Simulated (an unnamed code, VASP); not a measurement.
**One calculation of Zn, two programs**

```
Zn
1.0
     0.00000    2.77460    2.77460
     2.77460    0.00000    2.77460
     2.77460    2.77460    0.00000
Zn
2
Direct
  0.12500 0.12500 0.12500
  0.87500 0.87500 0.87500
```

Alike in both runs: task single point; functional LDA; k mesh 10 × 10 × 10; occupations fermi-dirac, width 0.1 eV; non-collinear spin, spin-orbit coupling.

|  | VASP | unnamed code |
| --- | --- | --- |
| version | VASP 6.6.1 | unnamed code |
| potentials or method | VASP PAW LDA potentials, release 64 (Zn), cutoff 520 eV | plane waves (420 eV) with PAW, fully relativistic with spin-orbit coupling |
| valence electrons in the cell | 24 | 24 |

|  | VASP | unnamed code | unnamed code less VASP |
| --- | --- | --- | --- |
| net moment per atom (μB) | 0.00 | 0.00 | 0.000 |

LDA's correlation is that of Perdew and Zunger in VASP and of Perdew and Wang (1992) in the unnamed code.

How long it took:

- unnamed code: 1.6 s of wall time on 2 threads of an AMD EPYC 9R45 (Zen 5), started by `dft run input.yaml --threads 2 --pin off --max-ram 5120MiB --backend cpu --events-out ev --progress --plain --runs-dir out`.

Each run was timed once on a shared host, so it is rough. A time includes anything else that the run computed. The unnamed code was a development build. These times show the scale of the cost.
